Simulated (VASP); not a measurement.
# Al4N5 in VASP: a series of runs

Runs on Al4N5. Level: PBE. Tasks: single point.

All numbers are computed with VASP 6.6.1; they aren't measurements. Logs are shortened: lines on timing, memory, paths and dates and some standing lists are left out, and cuts for length are marked.

## (1) The cell of the first run

The cell holds a slab with vacuum, 9 atoms: a = 3.130 Å, b = 5.017 Å, c = 19.062 Å, α = 90.00°, β = 90.00°, γ = 90.00°.

## (2) Single point, PBE, collinear spin

Contents of INCAR:

```
SYSTEM = Al4N5
  PREC = Accurate
  ENCUT = 520
  EDIFF = 1E-6
  ISMEAR = 0
  SIGMA = 0.05
  LREAL = .FALSE.
  LASPH = .TRUE.
  NELM = 200
  ALGO = Normal
  ISIF = 2
  LWAVE = .FALSE.
  LCHARG = .FALSE.
  ISPIN = 2
  MAGMOM = 0 0 0 0 0 0 0 0 3
  LORBIT = 11
  LDIPOL = .TRUE.
  IDIPOL = 3
  DIPOL = 0.5 0.5 0.322
  GGA = PE
  NBANDS = 32
  GGA_COMPAT = .FALSE.
  NELMDL = -8
```

Contents of KPOINTS:

```
regular mesh
0
G
  9 6 1
  0 0 0
```

Contents of POSCAR:

```
Al4N5
1.0
    3.1297683445      0.0000000000      0.0000000000
    0.0000000000      5.0173032419      0.0000000000
    0.0000000000      0.0000000000     19.0620320396
Al N
4 5
Direct
    0.0000000000      0.9982714950      0.2098412169
    0.5000000000      0.4982714950      0.2572383830
    0.5000000000      0.9915197257      0.3577010219
    0.0000000000      0.4624332462      0.3868097530
    0.0000000000      0.6167285050      0.2098412169
    0.5000000000      0.1167285050      0.2572383830
    0.5000000000      0.6143669392      0.3564124135
    0.0000000000      0.1112303975      0.3967065014
    0.1666666667      0.2778970642      0.4633533087
```

Potentials or basis: VASP PAW PBE potentials, release 64 (Al, N).

Run with:

```console
> cat potpaw_PBE.64/Al/POTCAR potpaw_PBE.64/N/POTCAR > POTCAR
> mpirun -np 1 vasp_std > vasp.out
```

OUTCAR:

```text
SYSTEM = Al4N5
   PREC = Accurate
   ENCUT = 520
   EDIFF = 1E-6
   ISMEAR = 0
   LREAL = .FALSE.
   LASPH = .TRUE.
   NELM = 200
   ISIF = 2
   ISPIN = 2
   LORBIT = 11
   GGA = PE
   NELMDL = -8

 ion  position               nearest neighbor table
   1  0.000  0.998  0.210-   6 1.90   6 1.90   5 1.91   2 3.09   2 3.09   2 3.09   2 3.09   3 3.22
                             3 3.22
   2  0.500  0.498  0.257-   5 1.90   5 1.90   6 1.91   7 1.98   4 2.93   4 2.93   1 3.09   1 3.09
                             1 3.09   1 3.09   3 3.13   3 3.18
   3  0.500  0.992  0.358-   8 1.83   8 1.83   7 1.89   6 2.02   4 2.89   4 2.89   2 3.13   4 3.13
                             4 3.13   2 3.18   1 3.22   1 3.22
   4  0.000  0.462  0.387-   8 1.77   9 1.81   7 1.83   7 1.83   3 2.89   3 2.89   2 2.93   2 2.93
                             3 3.13   3 3.13
   5  0.000  0.617  0.210-   2 1.90   2 1.90   1 1.91
   6  0.500  0.117  0.257-   1 1.90   1 1.90   2 1.91   3 2.02
   7  0.500  0.614  0.356-   4 1.83   4 1.83   3 1.89   2 1.98
   8  0.000  0.111  0.397-   9 1.61   4 1.77   3 1.83   3 1.83
   9  0.167  0.278  0.463-   8 1.61   4 1.81

  LATTYP: Found a simple orthorhombic cell.
 ALAT       =     3.1297683445
 B/A-ratio  =     1.6030909287
 C/A-ratio  =     6.0905568532

  Lattice vectors:

 A1 = (   3.1297683445,   0.0000000000,   0.0000000000)
 A2 = (   0.0000000000,   5.0173032419,   0.0000000000)
 A3 = (   0.0000000000,   0.0000000000,  19.0620320396)

Analysis of symmetry for initial positions (statically):
=====================================================================
 Subroutine PRICEL returns:
 Original cell was already a primitive cell.

 Routine SETGRP: Setting up the symmetry group for a
 simple orthorhombic supercell.

 Subroutine GETGRP returns: Found  1 space group operations
 (whereof  1 operations were pure point group operations)
 out of a pool of  8 trial point group operations.

The static configuration has the point symmetry C_1 .

Analysis of symmetry for dynamics (positions and initial velocities):
=====================================================================
 Subroutine PRICEL returns:
 Original cell was already a primitive cell.

 Routine SETGRP: Setting up the symmetry group for a
 simple orthorhombic supercell.

 Subroutine GETGRP returns: Found  1 space group operations
 (whereof  1 operations were pure point group operations)
 out of a pool of  8 trial point group operations.

The dynamic configuration has the point symmetry C_1 .

Analysis of structural, dynamic, and magnetic symmetry:
=====================================================================
 Subroutine PRICEL returns:
 Original cell was already a primitive cell.

 Routine SETGRP: Setting up the symmetry group for a
 simple orthorhombic supercell.

 Subroutine GETGRP returns: Found  1 space group operations
 (whereof  1 operations were pure point group operations)
 out of a pool of  8 trial point group operations.

The overall configuration has the point symmetry C_1 .

 Subroutine INISYM returns: Found  1 space group operations
 (whereof  1 operations are pure point group operations),
 and found     1 'primitive' translations

----------------------------------------------------------------------------------------

                                     Primitive cell

  volume of cell :     299.3310

  direct lattice vectors                    reciprocal lattice vectors
     3.129768344  0.000000000  0.000000000     0.319512465  0.000000000  0.000000000
     0.000000000  5.017303242  0.000000000     0.000000000  0.199310257  0.000000000
     0.000000000  0.000000000 19.062032040     0.000000000  0.000000000  0.052460304

  length of vectors
     3.129768344  5.017303242 19.062032040     0.319512465  0.199310257  0.052460304

  position of ions in fractional coordinates (direct lattice)
     0.000000000  0.998271495  0.209841217
     0.500000000  0.498271495  0.257238383
     0.500000000  0.991519726  0.357701022
     0.000000000  0.462433246  0.386809753
     0.000000000  0.616728505  0.209841217
     0.500000000  0.116728505  0.257238383
     0.500000000  0.614366939  0.356412414
     0.000000000  0.111230398  0.396706501
     0.166666667  0.277897064  0.463353309

  ion indices of the primitive-cell ions
   primitive index   ion index
                 1           1
                 2           2
                 3           3
                 4           4
                 5           5
[... 75 lines left out ...]
   NELM   =    200;   NELMIN=  2; NELMDL= -8     # of ELM steps
   EDIFF  = 0.1E-05   stopping-criterion for ELM
   LREAL  =      F    real-space projection
   EDIFFG = 0.1E-04   stopping-criterion for IOM
   NSW    =      0    number of steps for IOM
   IBRION =     -1    ionic relax: 0-MD 1-quasi-New 2-CG
   NFREE  =      0    steps in history (QN), initial steepest desc. (CG)
   ISIF   =      2    stress and relaxation
   ISYM   =      2    0-nonsym 1-usesym 2-fastsym
   POTIM  = 0.5000    time-step for ionic-motion
   TEBEG  =    0.0;   TEEND  =   0.0 temperature during run
   PSTRESS=    0.0 pullay stress
   NELECT =      37.0000    total number of electrons
   NUPDOWN=      -1.0000    fix difference up-down
   EMIN   =  10.00;   EMAX   =-10.00  energy-range for DOS
   EFERMI =   0.00;   METHOD = LEGACY
   ISMEAR =     0;   SIGMA  =   0.05  broadening in eV -4-tet -1-fermi 0-gaus
   EFERMI_NEDOS =   21; number of points for ismear=-14 and -15
   IALGO  =     38    algorithm
   IMIX   =      4    mixing-type and parameters
     AMIX     =   0.40;   BMIX     =  1.00
     AMIX_MAG =   1.60;   BMIX_MAG =  1.00
  volume/ion in A,a.u.               =      33.26       224.44
  Fermi-wavevector in a.u.,A,eV,Ry     =   0.815502  1.541075  9.048458  0.665043
  Thomas-Fermi vector in A             =   1.925601
   LORBIT       =     11    0 simple, 1 ext, 2 COOP (PROOUT), +10 PAW based schemes
   GGA     = PE    functional components
   LHFCALC =     F    Hartree Fock is set to
   AEXX    =    0.0000 exact exchange contribution
   IVDW    =     0    specifies the selected vdW correction
   LEPSILON=     F    determine dielectric tensor
   LRPA    =     F    only Hartree local field effects (RPA)
 spin polarized calculation
 Gauss-broadening in eV      SIGMA  =   0.05
  energy-cutoff  :      520.00
  volume of cell :      299.33
 maximum number of plane-waves:      8106
 NGX is ok and might be reduce to    24

 number of electron      36.9999997 magnetization       1.0000063

 dipolmoment           0.000000      0.000000      0.269018 electrons x Angstroem

 Free energy of the ion-electron system (eV)
  ---------------------------------------------------
  ext. energy  EPLUGINS =         0.00000000
  ---------------------------------------------------
  free energy    TOTEN  =       -59.87495713 eV

  energy without entropy =      -59.87495692  energy(sigma->0) =      -59.87495703

 E-fermi :  -1.2545     XC(G=0):  -4.2190

 val. band max:       -1.4021209347   @ k =   0.0000   0.0000   0.0000
 cond. band min:      -1.1139475653   @ k =   0.0000   0.0000   0.0000
 fundamental gap:      0.2881733694
 Fermi energy:        -1.2545174440

 spin component 1

 k-point     1 :       0.0000    0.0000    0.0000
  band No.  band energies     occupation
      1     -19.3920      1.00000
      2     -17.3444      1.00000
      3     -16.3892      1.00000
      4     -14.8526      1.00000
      5     -13.4479      1.00000
      6      -8.5719      1.00000
[... 781 lines left out ...]
     29       5.6613      0.00000
     30       5.7571      0.00000

 [... further k-points ...]

 spin component 2

 k-point     1 :       0.0000    0.0000    0.0000
  band No.  band energies     occupation
      1     -19.0457      1.00000
      2     -17.2873      1.00000
      3     -16.3488      1.00000
      4     -14.8365      1.00000
      5     -12.7215      1.00000
      6      -8.5231      1.00000
[... 781 lines left out ...]
     29       5.6100      0.00000
     30       5.7032      0.00000

 [... further k-points ...]

 [bands above 30 left out]

------------------------ aborting loop because EDIFF is reached ----------------------------------------

 vacuum level on the upper side and lower side of the slab       (xc-potential included)         1.428        -1.575

  FORCE on cell =-STRESS in cart. coord.  units (eV):
  Direction    XX          YY          ZZ          XY          YZ          ZX
  --------------------------------------------------------------------------------------
  -------------------------------------------------------------------------------------
  Total        3.6370202      1.8409544     -2.5456434     -1.1582608     -1.5360254     -1.1896612
  in kB       19.4672479      9.8537577    -13.6256244     -6.1996221     -8.2216172     -6.3676933
  external PRESSURE =       5.2317938 kB  Pullay stress =       0.0000000 kB

 VOLUME and BASIS-vectors are now :
 -----------------------------------------------------------------------------
  energy-cutoff  :      520.00
  volume of cell :      299.33
      direct lattice vectors                 reciprocal lattice vectors
     3.129768344  0.000000000  0.000000000     0.319512465  0.000000000  0.000000000
     0.000000000  5.017303242  0.000000000     0.000000000  0.199310257  0.000000000
     0.000000000  0.000000000 19.062032040     0.000000000  0.000000000  0.052460304

 POSITION                                       TOTAL-FORCE (eV/Angst)
 -----------------------------------------------------------------------------------
      0.00000      5.00863      4.00000        -0.001342     -1.783566      2.062106
      1.56488      2.49998      4.90349         0.025328      1.152592     -1.577640
      1.56488      4.97476      6.81851         0.054778     -1.203261     -0.381954
      0.00000      2.32017      7.37338        -0.538903      3.214393      0.748014
      0.00000      3.09431      4.00000        -0.000329      0.743842      0.602020
      1.56488      0.58566      4.90349         0.059753      0.121387     -0.541757
      1.56488      3.08247      6.79394         0.264945      0.231798     -1.489898
      0.00000      0.55808      7.56203         0.785697     -0.934494      0.523612
      0.52163      1.39429      8.83246        -0.649927     -1.542691      0.055497
 -----------------------------------------------------------------------------------
    total drift:                                0.000108     -0.000743      0.000074

  FREE ENERGIE OF THE ION-ELECTRON SYSTEM (eV)
  ---------------------------------------------------
  free  energy   TOTEN  =       -59.8749571340 eV

  energy  without entropy=      -59.8749569167  energy(sigma->0) =      -59.87495703

 vacuum level on the upper side and lower side of the slab         5.511         2.432

 total charge

# of ion       s       p       d       tot
------------------------------------------
    1        0.385   0.366   0.000   0.751
    2        0.367   0.421   0.000   0.788
    3        0.367   0.429   0.000   0.796
    4        0.389   0.514   0.000   0.903
    5        1.233   2.483   0.000   3.717
    6        1.232   2.570   0.000   3.802
    7        1.227   2.639   0.000   3.867
    8        1.236   2.607   0.000   3.844
    9        1.333   2.181   0.000   3.514
--------------------------------------------------
tot          7.770  14.211   0.000  21.981

 magnetization (x)

# of ion       s       p       d       tot
------------------------------------------
    1        0.000   0.000   0.000   0.001
    2        0.000   0.001   0.000   0.001
    3        0.008   0.009   0.000   0.018
    4       -0.002  -0.003   0.000  -0.005
    5        0.000   0.004   0.000   0.004
    6        0.001   0.002   0.000   0.003
    7        0.001   0.015   0.000   0.017
    8        0.000   0.043   0.000   0.044
    9        0.018   0.570   0.000   0.588
--------------------------------------------------
tot          0.027   0.643   0.000   0.669
```

It took 20 min on 1 thread of AMD EPYC 7R43 (Zen 3), shared host; peak memory 0.66 GiB.

Results:

```
Free energy                                           : -59.8750 eV
Largest force                                         : 3.344 eV/Å
Band gap on the k mesh                                : 0.29 eV
Net moment                                            : 1.00 μB per cell
Site moments                                          : Al +0.00, +0.02, -0.01 (each value once); N +0.00, +0.02, +0.04, +0.59 (each value once) μB
Valence electrons inside the program's atomic spheres : Al 0.75, 0.79, 0.80, 0.90; N 3.72, 3.80, 3.87, 3.84, 3.51
```

Forces in eV/Å, atoms in the order of the input:
```
Al  -0.001 -1.784  2.062
Al   0.025  1.153 -1.578
Al   0.055 -1.203 -0.382
Al  -0.539  3.214  0.748
N    0.000  0.744  0.602
N    0.060  0.121 -0.542
N    0.265  0.232 -1.490
N    0.786 -0.934  0.524
N   -0.650 -1.543  0.055
```

## (3) Single point, PBE, collinear spin

Contents of INCAR:

```
PREC     = Accurate       # precision mode
ENCUT    = 520            # plane-wave cutoff, eV
EDIFF    = 1E-6           # SCF threshold, eV
ISMEAR   = 0              # smearing method
SIGMA    = 0.05           # smearing width, eV
LREAL    = False          # projectors in reciprocal space
LASPH    = True           # aspherical terms in the spheres
NELM     = 200            # most SCF steps
ALGO     = Normal         # electronic algorithm
ISIF     = 2              # what is computed and relaxed
LWAVE    = False          # write WAVECAR
LCHARG   = False          # write CHGCAR
ISPIN    = 2              # spin polarisation
MAGMOM   = 0 0 0 0 0 0 0 0 3 # initial moments
LORBIT   = 11             # projections on sites
LDIPOL   = True         
IDIPOL   = 3            
DIPOL    = 0.5 0.5 0.324
GGA      = PE             # functional
NBANDS   = 32             # bands
GGA_COMPAT= False        
NELMDL   = -8
```

Contents of KPOINTS:

```
Automatic mesh
0
Gamma
  9 6 1
```

Changes to POSCAR since step 2:

```diff
@@ -16,2 +16,2 @@
     0.0000000000      0.1112303975      0.3967065014
-    0.1666666667      0.2778970642      0.4633533087
+    0.3333333333      0.4445637309      0.4880894885
```

Potentials or basis: VASP PAW PBE potentials, release 64 (Al, N).

Run with:

```console
> cat potpaw_PBE.64/Al/POTCAR potpaw_PBE.64/N/POTCAR > POTCAR
> mpirun -np 1 vasp_std > vasp.out
```

Run time: 17 min. Hardware: 1 thread of Intel Xeon Platinum 8124M at 3.00GHz (Skylake/Cascade Lake), shared host; peak memory 0.69 GiB.

It converged, with:

```
Free energy                                           : -58.5325 eV
Largest force                                         : 2.800 eV/Å
Band gap on the k mesh                                : 0.34 eV
Net moment                                            : 3.00 μB per cell
Site moments                                          : Al +0.00, +0.01, -0.01 (each value once); N +0.02, +0.01, +0.09, +0.20, +1.69 μB
Valence electrons inside the program's atomic spheres : Al 0.75, 0.79, 0.81, 0.84; N 3.72, 3.80, 3.86, 3.81, 3.33
```

Forces on the atoms (eV/Å):
```
Al   0.000 -1.653  2.260
Al  -0.001  0.887 -1.758
Al  -0.024 -0.380  0.149
Al   0.134  0.597  1.582
N   -0.002  0.723  0.685
N   -0.001  0.142 -1.039
N    0.149  0.107 -1.059
N   -0.141 -0.591 -0.820
N   -0.113  0.167  0.000
```

Levels at points of the mesh, in eV from the valence-band top:
Spin up:
```csv
k point,band 17,band 18,band 19,band 20,band 21,band 22,band 23,band 24
"(0.00, 0.00, 0.00)",-0.81,-0.57,-0.07,-0.06,1.62,4.58,4.92,5.81
"(0.00, 0.50, 0.00)",-1.03,-0.36,-0.29,-0.26,1.87,5.18,5.57,5.98
```
Spin down:
| k point | band 13 | band 14 | band 15 | band 16 | band 17 | band 18 | band 19 | band 20 | band 21 | band 22 |
| --- | --- | --- | --- | --- | --- | --- | --- | --- | --- | --- |
| (0.00, 0.00, 0.00) | -0.88 | -0.80 | -0.62 | -0.09 | -0.03 | 0.82 | 1.71 | 2.05 | 2.57 | 4.73 |
| (0.00, 0.50, 0.00) | -1.78 | -0.98 | -0.67 | -0.49 | -0.26 | 1.04 | 1.75 | 2.21 | 2.58 | 5.25 |

(Continued in part 2 of 2.)
